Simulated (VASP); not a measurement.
# SrMgTa3Sb (P-6m2) in VASP: single point with PBE

Aim: the single point of SrMgTa3Sb with PBE.

Everything below comes from runs of VASP 6.6.1. Logs are shortened: lines on timing, memory, paths and dates and some standing lists are left out, and cuts for length are marked.

## 1. The cell of the first run

Symmetry: P-6m2, No. 187, hexagonal system. The conventional cell has a = 5.667 Å, b = 5.667 Å, c = 4.995 Å, α = 90.00°, β = 90.00°, γ = 120.00°. Sr (site symmetry -6m2) has 3 Sb at 3.27 Å and 3 Mg at 3.27 Å and 12 Ta at 3.78 Å within 4.3 Å. Within 3.9 Å of Mg (site symmetry -6m2) lie 6 Ta at 2.98 Å and 3 Sb at 3.27 Å and 3 Sr at 3.27 Å. Ta (site symmetry mm2) has 4 Ta at 2.81 to 2.86 Å and 2 Mg at 2.98 Å and 2 Sb at 2.99 Å and 4 Sr at 3.78 Å within 3.8 Å. Sb (site symmetry -6m2) has 6 Ta at 2.99 Å and 3 Sr at 3.27 Å and 3 Mg at 3.27 Å within 3.9 Å.

The cell was generated, and may not be a known phase.

## 2. Single point, PBE

File INCAR:

```
SYSTEM = SrMgTa3Sb
PREC = Accurate
ENCUT = 600
EDIFF = 1E-6
ISMEAR = 0
SIGMA = 0.2
LREAL = .FALSE.
LASPH = .TRUE.
NELM = 120
ALGO = Normal
ISIF = 2
LWAVE = .FALSE.
LCHARG = .FALSE.
GGA = PE
NBANDS = 34
GGA_COMPAT = .FALSE.
```

File KPOINTS:

```
regular mesh
0
G
  3 3 4
  0 0 0
```

File POSCAR:

```
SrMgTa3Sb
1.0
    5.6674905168     -0.0000000028      0.0000000000
   -2.8337452560      4.9081907647      0.0000000000
    0.0000000000      0.0000000000      4.9947164546
Sr Mg Ta Sb
1 1 3 1
Direct
    0.6666666667      0.3333333333      0.0000000000
    0.0000000000      0.0000000000      0.0000000000
    0.1653010725      0.3306021451      0.5000000000
    0.6693978549      0.8346989275      0.5000000000
    0.1653010725      0.8346989275      0.5000000000
    0.3333333333      0.6666666667      0.0000000000
```

Potentials or basis: VASP PAW PBE potentials, release 64 (Sr_sv, Mg, Ta_pv, Sb).

Run with:

```bash
cat potpaw_PBE.64/Sr_sv/POTCAR potpaw_PBE.64/Mg/POTCAR potpaw_PBE.64/Ta_pv/POTCAR potpaw_PBE.64/Sb/POTCAR > POTCAR
mpirun -np 1 vasp_std > vasp.out
```

OUTCAR:

```text
SYSTEM = SrMgTa3Sb
   PREC = Accurate
   ENCUT = 600
   EDIFF = 1E-6
   ISMEAR = 0
   LREAL = .FALSE.
   LASPH = .TRUE.
   NELM = 120
   ISIF = 2
   GGA = PE

 ion  position               nearest neighbor table
   1  0.667  0.333  0.000-   6 3.27   2 3.27   6 3.27   2 3.27   2 3.27   6 3.27   3 3.78   3 3.78
                             4 3.78   4 3.78   5 3.78   5 3.78   5 3.78   5 3.78   3 3.78   3 3.78
   2  0.000  0.000  0.000-   5 2.98   5 2.98   4 2.98   4 2.98   3 2.98   3 2.98   6 3.27   1 3.27
                             1 3.27   6 3.27   1 3.27   6 3.27
   3  0.165  0.331  0.500-   4 2.81   5 2.81   4 2.86   5 2.86   2 2.98   2 2.98   6 2.99   6 2.99
                             1 3.78   1 3.78   1 3.78   1 3.78
   4  0.669  0.835  0.500-   5 2.81   3 2.81   5 2.86   3 2.86   2 2.98   2 2.98   6 2.99   6 2.99
                             1 3.78   1 3.78   1 3.78   1 3.78
   5  0.165  0.835  0.500-   4 2.81   3 2.81   4 2.86   3 2.86   2 2.98   2 2.98   6 2.99   6 2.99
                             1 3.78   1 3.78   1 3.78   1 3.78
   6  0.333  0.667  0.000-   4 2.99   4 2.99   5 2.99   5 2.99   3 2.99   3 2.99   1 3.27   2 3.27
                             1 3.27   2 3.27   2 3.27   1 3.27

  LATTYP: Found a hexagonal cell.
 ALAT       =     5.6674905168
 C/A-ratio  =     0.8812924238

  Lattice vectors:

 A1 = (   5.6674905168,  -0.0000000028,   0.0000000000)
 A2 = (  -2.8337452560,   4.9081907647,   0.0000000000)
 A3 = (   0.0000000000,   0.0000000000,   4.9947164546)

Analysis of symmetry for initial positions (statically):
=====================================================================
 Subroutine PRICEL returns:
 Original cell was already a primitive cell.

 Routine SETGRP: Setting up the symmetry group for a
 hexagonal supercell.

 Subroutine GETGRP returns: Found 12 space group operations
 (whereof 12 operations were pure point group operations)
 out of a pool of 24 trial point group operations.

The static configuration has the point symmetry D_3h.

Analysis of symmetry for dynamics (positions and initial velocities):
=====================================================================
 Subroutine PRICEL returns:
 Original cell was already a primitive cell.

 Routine SETGRP: Setting up the symmetry group for a
 hexagonal supercell.

 Subroutine GETGRP returns: Found 12 space group operations
 (whereof 12 operations were pure point group operations)
 out of a pool of 24 trial point group operations.

The dynamic configuration has the point symmetry D_3h.

 Subroutine INISYM returns: Found 12 space group operations
 (whereof 12 operations are pure point group operations),
 and found     1 'primitive' translations

----------------------------------------------------------------------------------------

                                     Primitive cell

  volume of cell :     138.9386

  direct lattice vectors                    reciprocal lattice vectors
     5.667490517 -0.000000003  0.000000000     0.176444936  0.101870531  0.000000000
    -2.833745256  4.908190765  0.000000000     0.000000000  0.203741062  0.000000000
     0.000000000  0.000000000  4.994716455     0.000000000  0.000000000  0.200211565

  length of vectors
     5.667490517  5.667490517  4.994716455     0.203741062  0.203741062  0.200211565

  position of ions in fractional coordinates (direct lattice)
     0.666666667  0.333333333  0.000000000
     0.000000000  0.000000000  0.000000000
     0.165301073  0.330602145  0.500000000
     0.669397855  0.834698927  0.500000000
     0.165301073  0.834698927  0.500000000
     0.333333333  0.666666667  0.000000000

  ion indices of the primitive-cell ions
   primitive index   ion index
                 1           1
                 2           2
                 3           3
                 4           4
                 5           5
                 6           6

----------------------------------------------------------------------------------------

 KPOINTS: regular mesh

Automatic generation of k-mesh.
 Grid dimensions read from file:
 generate k-points for:    3    3    4

 Generating k-lattice:

  Cartesian coordinates                     Fractional coordinates (reciprocal lattice)
     0.058814979  0.033956844  0.000000000     0.333333333  0.000000000  0.000000000
     0.000000000  0.067913687  0.000000000     0.000000000  0.333333333  0.000000000
     0.000000000  0.000000000  0.050052891     0.000000000  0.000000000  0.250000000

  Length of vectors
     0.067913687  0.067913687  0.050052891

  Shift w.r.t. Gamma in fractional coordinates (k-lattice)
     0.000000000  0.000000000  0.000000000

 Subroutine IBZKPT returns following result:
 ===========================================

 Found      9 irreducible k-points:

 Following reciprocal coordinates:
            Coordinates               Weight
  0.000000  0.000000  0.000000      1.000000
  0.333333 -0.000000  0.000000      6.000000
  0.333333  0.333333  0.000000      2.000000
  0.000000  0.000000  0.250000      2.000000
  0.333333 -0.000000  0.250000     12.000000
  0.333333  0.333333  0.250000      4.000000
  0.000000  0.000000  0.500000      1.000000
  0.333333 -0.000000  0.500000      6.000000
  0.333333  0.333333  0.500000      2.000000
   k-points           NKPTS =      9   k-points in BZ     NKDIM =      9   number of bands    NBANDS=     34
   number of dos      NEDOS =    301   number of ions     NIONS =      6
   total plane-waves  NPLWV =  92160
   dimension x,y,z NGX =    48 NGY =   48 NGZ =   40
   dimension x,y,z NGXF=    96 NGYF=   96 NGZF=   80
   ions per type =               1   1   3   1
   NGX,Y,Z   is equivalent  to a cutoff of  14.08, 14.08, 13.31 a.u.
   NGXF,Y,Z  is equivalent  to a cutoff of  28.16, 28.16, 26.63 a.u.
 SYSTEM =  SrMgTa3Sb
   PREC   = accura    normal or accurate (medium, high low for compatibility)
   ISTART =      0    job   : 0-new  1-cont  2-samecut
   ICHARG =      2    charge: 1-file 2-atom 10-const
   ISPIN  =      1    spin polarized calculation?
   LNONCOLLINEAR =      F non collinear calculations
   LSORBIT =      F    spin-orbit coupling
   LASPH  =      T    aspherical Exc in radial PAW
   ENCUT  =  600.0 eV  44.10 Ry    6.64 a.u.  11.32 11.32  9.98*2*pi/ulx,y,z
   NELM   =    120;   NELMIN=  2; NELMDL= -5     # of ELM steps
   EDIFF  = 0.1E-05   stopping-criterion for ELM
   LREAL  =      F    real-space projection
   EDIFFG = 0.1E-04   stopping-criterion for IOM
   NSW    =      0    number of steps for IOM
   IBRION =     -1    ionic relax: 0-MD 1-quasi-New 2-CG
   NFREE  =      0    steps in history (QN), initial steepest desc. (CG)
   ISIF   =      2    stress and relaxation
   ISYM   =      2    0-nonsym 1-usesym 2-fastsym
   POTIM  = 0.5000    time-step for ionic-motion
   TEBEG  =    0.0;   TEEND  =   0.0 temperature during run
   PSTRESS=    0.0 pullay stress
   NELECT =      50.0000    total number of electrons
   NUPDOWN=      -1.0000    fix difference up-down
   EMIN   =  10.00;   EMAX   =-10.00  energy-range for DOS
   EFERMI =   0.00;   METHOD = LEGACY
   ISMEAR =     0;   SIGMA  =   0.20  broadening in eV -4-tet -1-fermi 0-gaus
   EFERMI_NEDOS =   21; number of points for ismear=-14 and -15
   IALGO  =     38    algorithm
   IMIX   =      4    mixing-type and parameters
     AMIX     =   0.40;   BMIX     =  1.00
     AMIX_MAG =   1.60;   BMIX_MAG =  1.00
  volume/ion in A,a.u.               =      23.16       156.27
  Fermi-wavevector in a.u.,A,eV,Ry     =   1.164458  2.200506 18.448987  1.355962
  Thomas-Fermi vector in A             =   2.300996
   LORBIT       =      0    0 simple, 1 ext, 2 COOP (PROOUT), +10 PAW based schemes
   GGA     = PE    functional components
   LHFCALC =     F    Hartree Fock is set to
   AEXX    =    0.0000 exact exchange contribution
   IVDW    =     0    specifies the selected vdW correction
   LEPSILON=     F    determine dielectric tensor
   LRPA    =     F    only Hartree local field effects (RPA)
 non-spin polarized calculation
 Gauss-broadening in eV      SIGMA  =   0.20
  energy-cutoff  :      600.00
  volume of cell :      138.94
 maximum number of plane-waves:      4682
 NGX is ok and might be reduce to    48
   NGX = 23   NGY = 23   NGZ = 19

 number of electron      49.9999998 magnetization

 Free energy of the ion-electron system (eV)
  ---------------------------------------------------
  ext. energy  EPLUGINS =         0.00000000
  ---------------------------------------------------
  free energy    TOTEN  =       -41.16424287 eV

  energy without entropy =      -41.09312288  energy(sigma->0) =      -41.12868288

 E-fermi :   4.7603     XC(G=0): -10.5525

 val. band max:        4.6420324117   @ k =   0.3333   0.3333   0.2500
 cond. band min:       4.8362610705   @ k =   0.3333   0.3333   0.5000
 fundamental gap:      0.1942286588
 Fermi energy:         4.7603462317

 k-point     1 :       0.0000    0.0000    0.0000
  band No.  band energies     occupation
      1     -29.9434      2.00000
      2     -29.8163      2.00000
      3     -29.4952      2.00000
      4     -29.4653      2.00000
      5     -29.4653      2.00000
      6     -29.3464      2.00000
[... 26 lines left out ...]
     33       8.3322      0.00000
     34       9.4340      0.00000

 k-point     2 :       0.3333   -0.0000    0.0000
  band No.  band energies     occupation
      1     -29.9446      2.00000
      2     -29.6475      2.00000
      3     -29.4641      2.00000
      4     -29.3970      2.00000
      5     -29.3782      2.00000
      6     -29.3465      2.00000
[... 26 lines left out ...]
     33       8.3107      0.00000
     34       8.6774      0.00000
[... 220 lines left out ...]
     33       8.2021      0.00000
     34       8.2757      0.00000

 k-point     9 :       0.3333    0.3333    0.5000
  band No.  band energies     occupation
      1     -29.9430      2.00000
      2     -29.4266      2.00000
      3     -29.4213      2.00000
      4     -29.4210      2.00000
      5     -29.3975      2.00000
      6     -29.3483      2.00000
[... 26 lines left out ...]
     33       7.0177      0.00000
     34       8.5041      0.00000

------------------------ aborting loop because EDIFF is reached ----------------------------------------

  FORCE on cell =-STRESS in cart. coord.  units (eV):
  Direction    XX          YY          ZZ          XY          YZ          ZX
  --------------------------------------------------------------------------------------
  -------------------------------------------------------------------------------------
  Total        0.3035981      0.3035981      0.5025383     -0.0000000     -0.0000000      0.0000000
  in kB        3.5009549      3.5009549      5.7950430     -0.0000000     -0.0000000      0.0000000
  external PRESSURE =       4.2656509 kB  Pullay stress =       0.0000000 kB

 VOLUME and BASIS-vectors are now :
 -----------------------------------------------------------------------------
  energy-cutoff  :      600.00
  volume of cell :      138.94
      direct lattice vectors                 reciprocal lattice vectors
     5.667490517 -0.000000003  0.000000000     0.176444936  0.101870531  0.000000000
    -2.833745256  4.908190765  0.000000000     0.000000000  0.203741062  0.000000000
     0.000000000  0.000000000  4.994716455     0.000000000  0.000000000  0.200211565

 POSITION                                       TOTAL-FORCE (eV/Angst)
 -----------------------------------------------------------------------------------
      2.83375      1.63606      0.00000         0.000000     -0.000000     -0.000000
      0.00000      0.00000      0.00000         0.000000     -0.000000     -0.000000
      0.00000      1.62266      2.49736        -0.000000     -0.014472      0.000000
      1.42848      4.09686      2.49736         0.012533      0.007236     -0.000000
     -1.42848      4.09686      2.49736        -0.012533      0.007236     -0.000000
      0.00000      3.27213      0.00000         0.000000     -0.000000     -0.000000
 -----------------------------------------------------------------------------------
    total drift:                                0.000000     -0.000000      0.000000

  FREE ENERGIE OF THE ION-ELECTRON SYSTEM (eV)
  ---------------------------------------------------
  free  energy   TOTEN  =       -41.1642428711 eV

  energy  without entropy=      -41.0931228819  energy(sigma->0) =      -41.12868288
```

Run time: 1.9 min. Hardware: 1 thread of Intel Xeon (Emerald Rapids), shared host; peak memory 0.32 GiB.

What came out:

* Free energy: -41.1642 eV
* Pressure: 0.4 GPa
* Largest force: 0.014 eV/Å
* Band gap on the k mesh: zero (bands 25 and 26 overlap by 0.68 eV)

Forces on the atoms (eV/Å):
```
Sr   0.000  0.000  0.000
Mg   0.000  0.000  0.000
Ta   0.000 -0.014  0.000
Ta   0.013  0.007  0.000
Ta  -0.013  0.007  0.000
Sb   0.000  0.000  0.000
```

Caveat: the k points lie up to 0.43 Å⁻¹ apart, too coarse for converged energies and pressures of a metal; spin-orbit coupling is left out, which moves the levels of the heavy elements.

The gap in the log of VASP goes by the Fermi energy; the results here count the filled bands.